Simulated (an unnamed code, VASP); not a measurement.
## Na2BrF: VASP beside the unnamed code

The input INCAR:

```
SYSTEM = Na2BrF
PREC = Accurate ; ENCUT = 520
EDIFF = 1E-6 ; ISMEAR = 0
SIGMA = 0.01 ; LREAL = .False.
LASPH = .True. ; NELM = 80
ALGO = Normal ; ISIF = 2
LWAVE = .False. ; LCHARG = .True.
GGA = PE ; LELF = .True.
LVHAR = .True. ; NBANDS = 22
```

KPOINTS

```
Automatic mesh
0
Gamma
  6 6 6
  0 0 0
```

The input POSCAR:

```
Na2BrF
1.0
    1.9076775176      1.1013981283      6.2839191674
   -1.9076775176      1.1013981283      6.2839191674
    0.0000000000     -2.2027962567      6.2839191674
F Br Na
1 1 2
Direct
    1.0000000000      0.0000000000      0.0000000000
    0.5000000000      0.5000000000      0.5000000000
    0.2662509617      0.2662509617      0.2662509617
    0.7337490383      0.7337490383      0.7337490383
```

Input for the unnamed code:

```yaml
crystal:
  lattice:
    - [1.9076775176, 1.1013981283, 6.2839191674]
    - [-1.9076775176, 1.1013981283, 6.2839191674]
    - [0.0, -2.2027962567, 6.2839191674]
  atoms:
    - { symbol: F, position: [1.0, 0.0, 0.0] }
    - { symbol: Br, position: [0.5, 0.5, 0.5] }
    - { symbol: Na, position: [0.2662509617, 0.2662509617, 0.2662509617] }
    - { symbol: Na, position: [0.7337490383, 0.7337490383, 0.7337490383] }
kpoints:
  mp_grid: { grid: [6, 6, 6] }
hamiltonian:
  xc: pbe
  pseudopotentials: { paw: { folder: soft_1 } }
scf:
  occupations: { method: fixed }
  n_extra_bands: 5
output:
  forces: true
  stress: true
  eigenvalues: true
```

Alike in both runs: task single point; functional PBE; k mesh 6 × 6 × 6; no spin polarisation.

|  | VASP | unnamed code |
| --- | --- | --- |
| version | VASP 6.6.1 | unnamed code |
| potentials or method | VASP PAW PBE potentials, release 64 (F, Br, Na_pv) | plane waves, PAW |
| plane-wave cutoff (eV) | 520 | 420 |
| occupations | gaussian, width 0.01 eV | fixed |
| valence electrons in the cell | 28 | 32 |

```tsv
	VASP	unnamed code	unnamed code less VASP
gap on the k mesh at the Fermi level (eV)	3.09	3.09	+0.003
pressure (GPa)	-0.1	0.0	+0.06
```

VASP's potentials hold 28 valence electrons a cell and the unnamed code's 32, so a difference there can come from the potentials and not from the codes.

Cost of the runs:

|  | VASP | unnamed code |
| --- | --- | --- |
| wall time | not given | 0.69 s |
| run on | 1 core | 2 threads |
| processor | Intel Xeon Platinum 8488C (Sapphire Rapids) | AMD EPYC 9R45 (Zen 5) |
| launch command | `mpirun -np 1 vasp_std > vasp.out` | `dft run input.yaml --threads 2 --pin off --max-ram 2764MiB --backend cpu --events-out ev --progress --plain --runs-dir out` |

Each time is that of a single run on a host shared with other jobs, which can slow it. A run may also have computed things that aren't shown. The unnamed code was a development build. These times show the scale of the cost.
